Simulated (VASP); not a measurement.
# AlN (P6_3mc) in VASP: vibrations by perturbation theory with LDA

Aim: the vibrations by perturbation theory of AlN with LDA.

Program: VASP 6.6.1. These are calculated values, not measurements. Logs are shortened: lines on timing, memory, paths and dates and some standing lists are left out, and cuts for length are marked.

**1. The cell of the first run**

It takes space group P6_3mc (No. 186, hexagonal). Conventional cell: a = 3.089 Å, b = 3.089 Å, c = 4.943 Å, α = 90.00°, β = 90.00°, γ = 120.00°. Al (site symmetry 3m) has 4 N at 1.88 to 1.89 Å within 2.5 Å. Within 2.5 Å of N (site symmetry 3m) lie 4 Al at 1.88 to 1.89 Å.

**2. Vibrations by perturbation theory, LDA**

The input, INCAR:

```
PREC     = Accurate       # precision mode
ENCUT    = 600            # plane-wave cutoff, eV
EDIFF    = 1E-8           # SCF threshold, eV
ISMEAR   = 0              # smearing method
SIGMA    = 0.01           # smearing width, eV
LREAL    = False          # projectors in reciprocal space
LASPH    = True           # aspherical terms in the spheres
NELM     = 120            # most SCF steps
ALGO     = Normal         # electronic algorithm
ISIF     = 2              # what is computed and relaxed
LWAVE    = False          # write WAVECAR
LCHARG   = True           # write CHGCAR
GGA      = CA             # functional
IBRION   = 8              # ionic algorithm
NSW      = 1              # ionic steps
LEPSILON = True           # dielectric tensor by DFPT
GGA_COMPAT= False
```

The input, KPOINTS:

```
regular mesh
0
Gamma
  6 6 4
```

The input, POSCAR:

```
AlN
1.0
    3.0887617565      0.0000000000      0.0000000000
   -1.5443808783      2.6749461474      0.0000000000
    0.0000000000      0.0000000000      4.9425017409
Al N
2 2
Direct
    0.6666666667      0.3333333333      0.4989842897
    0.3333333333      0.6666666667      0.9989842897
    0.6666666667      0.3333333333      0.8810157103
    0.3333333333      0.6666666667      0.3810157103
```

Potentials or basis: VASP PAW LDA potentials, release 64 (Al, N).

Launch:

```sh
cat potpaw_LDA.64/Al/POTCAR potpaw_LDA.64/N/POTCAR > POTCAR
mpirun -np 1 vasp_std > vasp.out
```

OUTCAR:

```text
PREC = Accurate
   ENCUT = 600
   EDIFF = 1E-8
   ISMEAR = 0
   LREAL = False
   LASPH = True
   NELM = 120
   ISIF = 2
   GGA = CA
   IBRION = 8
   NSW = 1
   LEPSILON = True

 ion  position               nearest neighbor table
   1  0.667  0.333  0.499-   4 1.88   4 1.88   4 1.88   3 1.89   2 3.05   2 3.05   2 3.05   2 3.05
                             2 3.05   2 3.05
   2  0.333  0.667  0.999-   3 1.88   3 1.88   3 1.88   4 1.89   1 3.05   1 3.05   1 3.05   1 3.05
                             1 3.05   1 3.05
   3  0.667  0.333  0.881-   2 1.88   2 1.88   2 1.88   1 1.89
   4  0.333  0.667  0.381-   1 1.88   1 1.88   1 1.88   2 1.89

  LATTYP: Found a hexagonal cell.
 ALAT       =     3.0887617565
 C/A-ratio  =     1.6001563508

  Lattice vectors:

 A1 = (   3.0887617565,   0.0000000000,   0.0000000000)
 A2 = (  -1.5443808783,   2.6749461474,   0.0000000000)
 A3 = (   0.0000000000,   0.0000000000,   4.9425017409)

Analysis of symmetry for initial positions (statically):
=====================================================================
 Subroutine PRICEL returns:
 Original cell was already a primitive cell.

 Routine SETGRP: Setting up the symmetry group for a
 hexagonal supercell.

 Subroutine GETGRP returns: Found 12 space group operations
 (whereof  6 operations were pure point group operations)
 out of a pool of 24 trial point group operations.

The static configuration has the point symmetry C_3v.
 The point group associated with its full space group is C_6v.

Analysis of symmetry for dynamics (positions and initial velocities):
=====================================================================
 Subroutine PRICEL returns:
 Original cell was already a primitive cell.

 Routine SETGRP: Setting up the symmetry group for a
 hexagonal supercell.

 Subroutine GETGRP returns: Found 12 space group operations
 (whereof  6 operations were pure point group operations)
 out of a pool of 24 trial point group operations.
[... 583 lines left out ...]
 ion    1
    1     2.51529    -0.00000    -0.00000
    2    -0.00000     2.51529     0.00000
    3    -0.00000     0.00000     2.67124
 ion    2
    1     2.51529    -0.00000     0.00000
    2    -0.00000     2.51529     0.00000
    3     0.00000     0.00000     2.67124
 ion    3
    1    -2.51529     0.00000     0.00000
    2     0.00000    -2.51529     0.00000
    3     0.00000     0.00000    -2.67124
 ion    4
    1    -2.51529     0.00000     0.00000
    2     0.00000    -2.51529     0.00000
    3     0.00000    -0.00000    -2.67124

 INTERNAL STRAIN TENSOR FOR ION    4 for displacements in x,y,z  (eV/Angst):
          X           Y           Z          XY          YZ          ZX
  --------------------------------------------------------------------------------
  x     0.00000    -0.00000     0.00000   -11.24551    -0.00000     5.64959
  y   -11.24551    11.24551     0.00000    -0.00000     5.75536    -0.00000
  z     5.98312     5.98312   -13.25514    -0.00000    -0.00000     0.00000

 SECOND DERIVATIVES (NOT SYMMETRIZED)
 ------------------------------------
               1X          1Y          1Z          2X          2Y          2Z          3X          3Y          3Z          4X          4Y          4Z
  1X   -16.575124    0.000000    0.000000    0.678549   -0.000000   -0.000000    1.483070   -0.000000    0.000000   14.413505   -0.000000    0.000000
  1Y     0.000000  -16.575124    0.000000   -0.000000    0.678549    0.000000   -0.000000    1.483070    0.000000   -0.000000   14.413505    0.000000
  1Z    -0.000000   -0.000000  -21.955680    0.000000    0.000000    8.651252   -0.000000    0.000000    6.813774    0.000000    0.000000    6.490654
  2X     0.678549   -0.000000    0.000000  -16.575124    0.000000    0.000000   14.413505   -0.000000    0.000000    1.483070   -0.000000    0.000000
  2Y    -0.000000    0.678549    0.000000    0.000000  -16.575124    0.000000   -0.000000   14.413505    0.000000   -0.000000    1.483070   -0.000000
  2Z    -0.000000    0.000000    8.651252    0.000000    0.000000  -21.955680    0.000000    0.000000    6.490654    0.000000    0.000000    6.813774
  3X     1.483746   -0.000000    0.000000   14.414252   -0.000000    0.000000  -16.653477    0.000000    0.000000    0.755479   -0.000000   -0.000000
  3Y    -0.000000    1.483746    0.000000   -0.000000   14.414252    0.000000    0.000000  -16.653477    0.000000   -0.000000    0.755479    0.000000
  3Z    -0.000000    0.000000    6.772069    0.000000    0.000000    6.526959    0.000000    0.000000  -20.550196    0.000000    0.000000    7.251168
  4X    14.414252   -0.000000    0.000000    1.483746   -0.000000    0.000000    0.755479   -0.000000    0.000000  -16.653477    0.000000   -0.000000
  4Y    -0.000000   14.414252    0.000000   -0.000000    1.483746   -0.000000   -0.000000    0.755479   -0.000000    0.000000  -16.653477   -0.000000
  4Z    -0.000000    0.000000    6.526959    0.000000    0.000000    6.772069    0.000000   -0.000000    7.251168   -0.000000    0.000000  -20.550196

 Eigenvectors and eigenvalues of the dynamical matrix
 ----------------------------------------------------

   1 f  =   22.030872 THz   138.424053 2PiTHz  734.870797 cm-1    91.112326 meV
             X         Y         Z           dx          dy          dz
      1.544381  0.891649  2.466231     0.000000   -0.000000    0.012137
     -0.000000  1.783297  4.937482     0.000000   -0.000000   -0.012137
      1.544381  0.891649  4.354422    -0.000000    0.000000   -0.707003
     -0.000000  1.783297  1.883171    -0.000000    0.000000    0.707003
[... 71 lines left out ...]
  12 f/i=    0.001808 THz     0.011361 2PiTHz    0.060314 cm-1     0.007478 meV
             X         Y         Z           dx          dy          dz
      1.544381  0.891649  2.466231    -0.000000    0.000000   -0.573703
     -0.000000  1.783297  4.937482    -0.000000    0.000000   -0.573703
      1.544381  0.891649  4.354422    -0.000000    0.000000   -0.413358
     -0.000000  1.783297  1.883171    -0.000000    0.000000   -0.413358

--------------------------------------------------------------------------------------------------------

 MACROSCOPIC STATIC DIELECTRIC TENSOR IONIC CONTRIBUTION
 ------------------------------------------------------
           3.526977    -0.000000    -0.000000
          -0.000000     3.526977    -0.000000
          -0.000000    -0.000000     4.754093
 ------------------------------------------------------

 ELASTIC MODULI CONTR FROM IONIC RELAXATION (kBar)
 Direction    XX          YY          ZZ          XY          YZ          ZX
 --------------------------------------------------------------------------------
 XX        -789.5869    366.1005    469.0696      0.0000      0.0000     -0.0000
 YY         366.1005   -789.5869    469.0696      0.0000     -0.0000      0.0000
 ZZ         469.0696    469.0696  -1039.1187     -0.0000     -0.0000     -0.0000
 XY           0.0000      0.0000     -0.0000   -577.8437     -0.0000     -0.0000
 YZ           0.0000     -0.0000     -0.0000     -0.0000   -149.1752      0.0000
 ZX          -0.0000      0.0000     -0.0000     -0.0000      0.0000   -155.2222
 --------------------------------------------------------------------------------

 PIEZOELECTRIC TENSOR IONIC CONTR  for field in x, y, z        (C/m^2)
          XX          YY          ZZ          XY          YZ          ZX
  --------------------------------------------------------------------------------
  x    -0.00000     0.00000    -0.00000    -0.00000     0.00000    -0.69623
  y     0.00000    -0.00000    -0.00000    -0.00000    -0.68253     0.00000
  z    -0.94408    -0.94408     2.09141     0.00000     0.00000     0.00000
```

OSZICAR:

```text
N       E                     dE             d eps       ncg     rms          rms(c)
DAV:   1     0.544553475353E+02    0.54455E+02   -0.83534E+03   504   0.134E+03
DAV:   2    -0.339872895020E+02   -0.88443E+02   -0.80440E+02   720   0.224E+02
DAV:   3    -0.379602812895E+02   -0.39730E+01   -0.39573E+01   660   0.519E+01
[... 173 lines left out ...]
RMM:   6    -0.250756704256E+00   -0.85118E-04    0.75091E-07  1021   0.843E-03    0.216E-03
RMM:   7    -0.250748035884E+00    0.86684E-05   -0.14366E-06   993   0.277E-03    0.401E-04
RMM:   8    -0.250749237012E+00   -0.12011E-05   -0.13353E-07  1034   0.338E-04    0.217E-04
RMM:   9    -0.250748990170E+00    0.24684E-06    0.86123E-08  1034   0.136E-04    0.212E-05
RMM:  10    -0.250749177897E+00   -0.18773E-06   -0.68455E-09  1036   0.292E-05    0.994E-06
RMM:  11    -0.250749179075E+00   -0.11779E-08    0.17471E-08  1043   0.102E-05    0.174E-06
 Linear response finished
```

It took 8.2 min on 1 thread of Intel Xeon 8481C, shared host; peak memory 0.27 GiB.

Results:

| Quantity | Value |
| --- | --- |
| Electronic dielectric tensor (diagonal) | 4.45, 4.45, 4.62 |
| Born charges (mean of the diagonal) | Al +2.57; N -2.57 e |
| Highest phonon frequency at Γ, LO-TO splitting left out | 735 cm⁻¹ |

Phonon frequencies in cm⁻¹ (negative: imaginary):
```
              q point                                frequencies
(0.000, 0.000, 0.000)  0 0 0 239 239 555 626 674 674 685 685 735
```

Electronic dielectric tensor:
```
4.45 0.00 0.00
0.00 4.45 0.00
0.00 0.00 4.62
```

Born effective charge tensors (e):
atom 1, Al
```
2.52 0.00 0.00
0.00 2.52 0.00
0.00 0.00 2.67
```
atom 2, Al
```
2.52 0.00 0.00
0.00 2.52 0.00
0.00 0.00 2.67
```
atom 3, N
```
-2.52  0.00  0.00
 0.00 -2.52  0.00
 0.00  0.00 -2.67
```
atom 4, N
```
-2.52  0.00  0.00
 0.00 -2.52  0.00
 0.00  0.00 -2.67
```

Caveat: the k points lie up to 0.39 Å⁻¹ apart.
